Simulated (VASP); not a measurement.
# Br (Im-3m) in VASP: further runs

Br is run at these levels: r2SCAN; tasks: single point.

All numbers are computed with VASP 6.6.1; they aren't measurements. Logs are shortened: lines on timing, memory, paths and dates and some standing lists are left out, and cuts for length are marked.

### Step 1. The cell of the first run

Symmetry: Im-3m, No. 229, cubic system. The conventional cell has a = 4.115 Å, b = 4.115 Å, c = 4.115 Å, α = 90.00°, β = 90.00°, γ = 90.00°. Br (site symmetry m-3m) has 14 Br at 3.56 to 4.12 Å within 4.7 Å.

### Step 2. Single point, r2SCAN

POSCAR

```
Br
1.0
   -2.0576320526      2.0576320526      2.0576320526
    2.0576320526     -2.0576320526      2.0576320526
    2.0576320526      2.0576320526     -2.0576320526
Br
1
Direct
    0.0000000000      0.0000000000      0.0000000000
```

INCAR.step1

```
ALGO = Normal
EDIFF = 1E-5
ENCUT = 550
GGA = PE
GGA_COMPAT = False
ISMEAR = 0
LASPH = True
LCHARG = False
LREAL = False
LWAVE = True
NBANDS = 10
NELM = 120
PREC = Accurate
SIGMA = 0.1
```

INCAR.step2

```
ALGO = Normal
EDIFF = 1E-6
ENCUT = 550
GGA_COMPAT = False
ISIF = 2
ISMEAR = 0
ISTART = 1
LASPH = True
LCHARG = False
LMIXTAU = True
LREAL = False
LWAVE = False
METAGGA = R2SCAN
NBANDS = 10
NELM = 120
PREC = Accurate
SIGMA = 0.1
```

KPOINTS

```
k-points
0
Gamma
  6 6 6
```

Potentials or basis: VASP PAW PBE potentials, release 64 (Br).

On the command line:

```bash
$ cat potpaw_PBE.64/Br/POTCAR > POTCAR
$ cp INCAR.step1 INCAR
$ mpirun -np 1 vasp_std > vasp.out
$ cp INCAR.step2 INCAR
$ mpirun -np 1 vasp_std > vasp.out
```

OUTCAR:

```text
EDIFF = 1E-6
   ENCUT = 550
   ISIF = 2
   ISMEAR = 0
   ISTART = 1
   LASPH = True
   LREAL = False
   METAGGA = R2SCAN
   NELM = 120
   PREC = Accurate

 ion  position               nearest neighbor table
   1  0.000  0.000  0.000-

  LATTYP: Found a body centered cubic cell.
 ALAT       =     4.1152641052

  Lattice vectors:

 A1 = (  -2.0576320526,   2.0576320526,   2.0576320526)
 A2 = (   2.0576320526,  -2.0576320526,   2.0576320526)
 A3 = (   2.0576320526,   2.0576320526,  -2.0576320526)

Analysis of symmetry for initial positions (statically):
=====================================================================
 Subroutine PRICEL returns:
 Original cell was already a primitive cell.

 Routine SETGRP: Setting up the symmetry group for a
 body centered cubic supercell.

 Subroutine GETGRP returns: Found 48 space group operations
 (whereof 48 operations were pure point group operations)
 out of a pool of 48 trial point group operations.

The static configuration has the point symmetry O_h .

Analysis of symmetry for dynamics (positions and initial velocities):
=====================================================================
 Subroutine PRICEL returns:
 Original cell was already a primitive cell.

 Routine SETGRP: Setting up the symmetry group for a
 body centered cubic supercell.

 Subroutine GETGRP returns: Found 48 space group operations
 (whereof 48 operations were pure point group operations)
 out of a pool of 48 trial point group operations.

The dynamic configuration has the point symmetry O_h .

 Subroutine INISYM returns: Found 48 space group operations
 (whereof 48 operations are pure point group operations),
 and found     1 'primitive' translations

----------------------------------------------------------------------------------------

                                     Primitive cell

  volume of cell :      34.8468

  direct lattice vectors                    reciprocal lattice vectors
    -2.057632053  2.057632053  2.057632053     0.000000000  0.242997770  0.242997770
     2.057632053 -2.057632053  2.057632053     0.242997770  0.000000000  0.242997770
     2.057632053  2.057632053 -2.057632053     0.242997770  0.242997770  0.000000000

  length of vectors
     3.563923258  3.563923258  3.563923258     0.343650742  0.343650742  0.343650742

  position of ions in fractional coordinates (direct lattice)
     0.000000000  0.000000000  0.000000000

  ion indices of the primitive-cell ions
   primitive index   ion index
[... 68 lines left out ...]
   IBRION =     -1    ionic relax: 0-MD 1-quasi-New 2-CG
   NFREE  =      0    steps in history (QN), initial steepest desc. (CG)
   ISIF   =      2    stress and relaxation
   ISYM   =      2    0-nonsym 1-usesym 2-fastsym
   POTIM  = 0.5000    time-step for ionic-motion
   TEBEG  =    0.0;   TEEND  =   0.0 temperature during run
   PSTRESS=    0.0 pullay stress
   NELECT =       7.0000    total number of electrons
   NUPDOWN=      -1.0000    fix difference up-down
   EMIN   =  10.00;   EMAX   =-10.00  energy-range for DOS
   EFERMI =   0.00;   METHOD = LEGACY
   ISMEAR =     0;   SIGMA  =   0.10  broadening in eV -4-tet -1-fermi 0-gaus
   EFERMI_NEDOS =   21; number of points for ismear=-14 and -15
   IALGO  =     38    algorithm
   IMIX   =      4    mixing-type and parameters
     AMIX     =   0.40;   BMIX     =  1.00
     AMIX_MAG =   1.60;   BMIX_MAG =  1.00
  volume/ion in A,a.u.               =      34.85       235.16
  Fermi-wavevector in a.u.,A,eV,Ry     =   0.958782  1.811835 12.507327  0.919263
  Thomas-Fermi vector in A             =   2.087920
   LORBIT       =      0    0 simple, 1 ext, 2 COOP (PROOUT), +10 PAW based schemes
   METAGGA = R2SCAN    functional components
   LHFCALC =     F    Hartree Fock is set to
   AEXX    =    0.0000 exact exchange contribution
   IVDW    =     0    specifies the selected vdW correction
   LEPSILON=     F    determine dielectric tensor
   LRPA    =     F    only Hartree local field effects (RPA)
 non-spin polarized calculation
 Gauss-broadening in eV      SIGMA  =   0.10
  energy-cutoff  :      550.00
  volume of cell :       34.85
 maximum number of plane-waves:      1048
   NGX = 13   NGY = 13   NGZ = 13

 number of electron       7.0000002 magnetization

 Free energy of the ion-electron system (eV)
  ---------------------------------------------------
  ext. energy  EPLUGINS =         0.00000000
  ---------------------------------------------------
  free energy    TOTEN  =       -12.45647964 eV

  energy without entropy =      -12.44449467  energy(sigma->0) =      -12.45048716

 E-fermi :  -1.3272     XC(G=0):  -8.4167

 val. band max:       -1.3848749914   @ k =   0.3333   0.3333   0.0000
 cond. band min:      -1.2726740014   @ k =   0.3333   0.1667   0.0000
 fundamental gap:      0.1122009901
 Fermi energy:        -1.3271723875

 k-point     1 :       0.0000    0.0000    0.0000
  band No.  band energies     occupation
      1     -15.8469      2.00000
      2      -0.9085      0.00000
      3      -0.9085      0.00000
      4      -0.9085      0.00000
      5       6.2787      0.00000
      6      12.0006      0.00000
      7      12.0006      0.00000
      8      12.0006      0.00000
      9      14.1431      0.00000
     10      14.1431      0.00000
[... 183 lines left out ...]
 k-point    16 :       0.5000    0.5000    0.5000
  band No.  band energies     occupation
      1     -14.6560      2.00000
      2      -3.0063      2.00000
      3      -3.0063      2.00000
      4      -3.0063      2.00000
      5       6.7556      0.00000
      6       6.7556      0.00000
      7      17.2858      0.00000
      8      17.2858      0.00000
      9      17.2858      0.00000
     10      18.2235      0.00000

------------------------ aborting loop because EDIFF is reached ----------------------------------------

  FORCE on cell =-STRESS in cart. coord.  units (eV):
  Direction    XX          YY          ZZ          XY          YZ          ZX
  --------------------------------------------------------------------------------------
  -------------------------------------------------------------------------------------
  Total       -1.0028001     -1.0028001     -1.0028001      0.0000000      0.0000000     -0.0000000
  in kB      -46.1064621    -46.1064621    -46.1064621      0.0000000      0.0000000     -0.0000000
  external PRESSURE =     -46.1064621 kB  Pullay stress =       0.0000000 kB

 VOLUME and BASIS-vectors are now :
 -----------------------------------------------------------------------------
  energy-cutoff  :      550.00
  volume of cell :       34.85
      direct lattice vectors                 reciprocal lattice vectors
    -2.057632053  2.057632053  2.057632053     0.000000000  0.242997770  0.242997770
     2.057632053 -2.057632053  2.057632053     0.242997770  0.000000000  0.242997770
     2.057632053  2.057632053 -2.057632053     0.242997770  0.242997770  0.000000000

 POSITION                                       TOTAL-FORCE (eV/Angst)
 -----------------------------------------------------------------------------------
      0.00000      0.00000      0.00000        -0.000000      0.000000      0.000000
 -----------------------------------------------------------------------------------
    total drift:                               -0.000000      0.000000      0.000000

  FREE ENERGIE OF THE ION-ELECTRON SYSTEM (eV)
  ---------------------------------------------------
  free  energy   TOTEN  =       -12.4564796391 eV

  energy  without entropy=      -12.4444946745  energy(sigma->0) =      -12.45048716
```

OUTCAR.step1:

```text
EDIFF = 1E-5
   ENCUT = 550
   GGA = PE
   ISMEAR = 0
   LASPH = True
   LREAL = False
[... 411 lines left out ...]

 POSITION                                       TOTAL-FORCE (eV/Angst)
 -----------------------------------------------------------------------------------
      0.00000      0.00000      0.00000         0.000000      0.000000     -0.000000
 -----------------------------------------------------------------------------------
    total drift:                               -0.000000      0.000000     -0.000000

  FREE ENERGIE OF THE ION-ELECTRON SYSTEM (eV)
  ---------------------------------------------------
  free  energy   TOTEN  =        -0.9135219921 eV

  energy  without entropy=       -0.9012976913  energy(sigma->0) =       -0.90740984
```

OSZICAR.step1:

```text
N       E                     dE             d eps       ncg     rms          rms(c)
DAV:   1     0.229671975261E+02    0.22967E+02   -0.28714E+03   320   0.558E+02
DAV:   2     0.215231939917E+00   -0.22752E+02   -0.22372E+02   396   0.992E+01
DAV:   3    -0.909934305259E+00   -0.11252E+01   -0.10245E+01   390   0.198E+01
DAV:   4    -0.915028839556E+00   -0.50945E-02   -0.50936E-02   424   0.166E+00
DAV:   5    -0.915046641839E+00   -0.17802E-04   -0.17802E-04   388   0.935E-02    0.168E+00
DAV:   6    -0.913327912939E+00    0.17187E-02   -0.40974E-03   362   0.305E-01    0.106E+00
DAV:   7    -0.913532849368E+00   -0.20494E-03   -0.50208E-03   366   0.350E-01    0.149E-01
DAV:   8    -0.913520141150E+00    0.12708E-04   -0.28325E-04   356   0.741E-02    0.114E-02
DAV:   9    -0.913521992088E+00   -0.18509E-05   -0.50287E-06   234   0.160E-02
   1 F= -.91352199E+00 E0= -.90740984E+00  d E =-.122243E-01
```

Wall time 42 s (1 thread of Intel Xeon 8481C, shared host); peak memory 0.16 GiB.

What came out:

```
Free energy            : -12.4565 eV
Pressure               : -4.6 GPa
Band gap on the k mesh : zero (an odd number of electrons rules out a gap without spin polarisation)
```

Caveat: the cell stands under tension; the PAW data sets were made with another functional, which shifts forces and pressure a little; an odd number of electrons without spin polarisation forces a metal; a magnetic or distorted state may lie lower.

### Step 3. Single point, r2SCAN

This run uses another cell than the first one, of 25.94 Å³/atom.

POSCAR

```
Br
1.0
   -1.8649066852      1.8649066852      1.8649066852
    1.8649066852     -1.8649066852      1.8649066852
    1.8649066852      1.8649066852     -1.8649066852
Br
1
Direct
    0.0000000000      0.0000000000      0.0000000000
```

INCAR.step1

```
SYSTEM = Br
PREC = Accurate
ENCUT = 550
ISMEAR = 0
SIGMA = 0.1
LREAL = .False.
LASPH = .True.
NELM = 120
NBANDS = 10
GGA = PE
ALGO = Normal
EDIFF = 1E-5
LWAVE = .True.
LCHARG = .False.
GGA_COMPAT = .False.
```

INCAR.step2

```
SYSTEM = Br
PREC = Accurate
ENCUT = 550
EDIFF = 1E-6
ISMEAR = 0
SIGMA = 0.1
LREAL = .False.
LASPH = .True.
NELM = 120
ALGO = Normal
ISIF = 2
LWAVE = .False.
LCHARG = .True.
METAGGA = R2SCAN
LMIXTAU = .True.
LELF = .True.
LVHAR = .True.
NBANDS = 10
ISTART = 1
GGA_COMPAT = .False.
```

KPOINTS

```
Automatic mesh
0
Gamma
  6 6 6
  0 0 0
```

Potentials or basis: VASP PAW PBE potentials, release 64 (Br).

On the command line:

```bash
$ cat potpaw_PBE.64/Br/POTCAR > POTCAR
$ cp INCAR.step1 INCAR
$ mpirun -np 1 vasp_std > vasp.out
$ cp INCAR.step2 INCAR
$ mpirun -np 1 vasp_std > vasp.out
```

Wall time 43 s (1 thread of Intel Xeon 8481C, shared host); peak memory 0.15 GiB.

Results (log left out):

* Free energy: -12.6346 eV
* Pressure: 0.0 GPa
* Band gap on the k mesh: zero (an odd number of electrons rules out a gap without spin polarisation)

Levels at points of the mesh, in eV from the Fermi level:
```csv
k point,band 2,band 3,band 4,band 5,band 6,band 7
"(0.00, 0.00, 0.00)",0.75,0.75,0.75,8.98,13.42,13.42
"(0.50, 0.00, 0.00)",-4.78,-0.87,0.48,8.26,10.28,17.46
"(0.50, 0.50, 0.50)",-2.77,-2.77,-2.77,6.94,6.94,21.46
```

Caveat: the k points lie up to 0.40 Å⁻¹ apart, too coarse for converged energies and pressures of a metal; the PAW data sets were made with another functional, which shifts forces and pressure a little; an odd number of electrons without spin polarisation forces a metal; a magnetic or distorted state may lie lower.

The gap in the log of VASP goes by the Fermi energy; the results here count the filled bands.